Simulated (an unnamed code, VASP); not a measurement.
## One calculation of TiO2, two programs

File INCAR:

```
SYSTEM = TiO2
  PREC = Accurate
  ENCUT = 600
  EDIFF = 1E-6
  ISMEAR = 0
  SIGMA = 0.02
  LREAL = .False.
  LASPH = .True.
  NELM = 100
  ALGO = Normal
  ISIF = 3
  LWAVE = .False.
  LCHARG = .False.
  GGA = PS
  IBRION = 2
  NSW = 80
  EDIFFG = -0.01
```

Contents of KPOINTS:

```
Automatic mesh
0
Gamma
  6 6 10
  0 0 0
```

The input POSCAR:

```
TiO2
1.0
    4.6065526017      0.0000000000      0.0000000000
    0.0000000000      4.6065526017      0.0000000000
    0.0000000000      0.0000000000      2.8454218965
Ti O
2 4
Direct
    0.0000000000      0.0000000000      0.0000000000
    0.5000000000      0.5000000000      0.5000000000
    0.2988985820      0.2988985820      0.0000000000
    0.7011014180      0.7011014180      0.0000000000
    0.7988985820      0.2011014180      0.5000000000
    0.2011014180      0.7988985820      0.5000000000
```

Input for the unnamed code:

```yaml
crystal:
  lattice:
    - [4.6065526017, 0.0, 0.0]
    - [0.0, 4.6065526017, 0.0]
    - [0.0, 0.0, 2.8454218965]
  atoms:
    - { symbol: Ti, position: [0.0, 0.0, 0.0] }
    - { symbol: Ti, position: [0.5, 0.5, 0.5] }
    - { symbol: O, position: [0.298898582, 0.298898582, 0.0] }
    - { symbol: O, position: [0.701101418, 0.701101418, 0.0] }
    - { symbol: O, position: [0.798898582, 0.201101418, 0.5] }
    - { symbol: O, position: [0.201101418, 0.798898582, 0.5] }
basis:
  ecutwfc: 420
kpoints:
  mp_grid: { grid: [6, 6, 10] }
hamiltonian:
  xc: pbesol
scf:
  occupations: { method: gaussian, width: 0.02 }
output:
  forces: true
  stress: true
  eigenvalues: true
relax:
  adjacent_minimum: "off"
  f_tol: 0.01
  max_steps: 60
  cell: { stress_tol: 0.1 }
```

Alike in both runs: task relaxation of cell and atoms; functional PBEsol; k mesh 6 × 6 × 10; occupations gaussian, width 0.02 eV; no spin polarisation.

```csv
,VASP,unnamed code
version,VASP 6.6.1,unnamed code
potentials or method,"VASP PAW PBE potentials, release 64 (Ti_sv, O)","scalar-relativistic, plane waves, PAW"
plane-wave cutoff (eV),600,420
valence electrons in the cell,48,48
```

VASP gave:

| Item | Value |
| --- | --- |
| gap on the k mesh at the Fermi level, each at its own relaxed structure (eV) | 1.84 |
| relaxed volume (Å³/atom) | 10.35 |
| relaxed length of the cell vector where the two differ most in proportion (Å) | 2.941 |

What did the unnamed code give for the same quantities?

gap on the k mesh at the Fermi level, each at its own relaxed structure (eV): 1.87; relaxed volume (Å³/atom): 10.32; relaxed length of the cell vector where the two differ most in proportion (Å): 2.939.

VASP's potentials were made for PBE, not for PBEsol.

How long it took:

|  | unnamed code | VASP |
| --- | --- | --- |
| wall time | 42 s | not given |
| run on | 1 thread | 1 core |
| processor | Arm Neoverse V2 | Intel Xeon Platinum 8488C (Sapphire Rapids) |
| launch command | `dft run input.yaml --threads 1 --pin off --max-ram 2560MiB --backend cpu --events-out ev --progress --plain --runs-dir out` | `mpirun -np 1 vasp_std > vasp.out` |

Each run was timed once on a host shared with other jobs, which can slow it. The unnamed code's time covers its whole relaxation, of 8 steps. The unnamed code was a development build. These times show the scale of the cost.
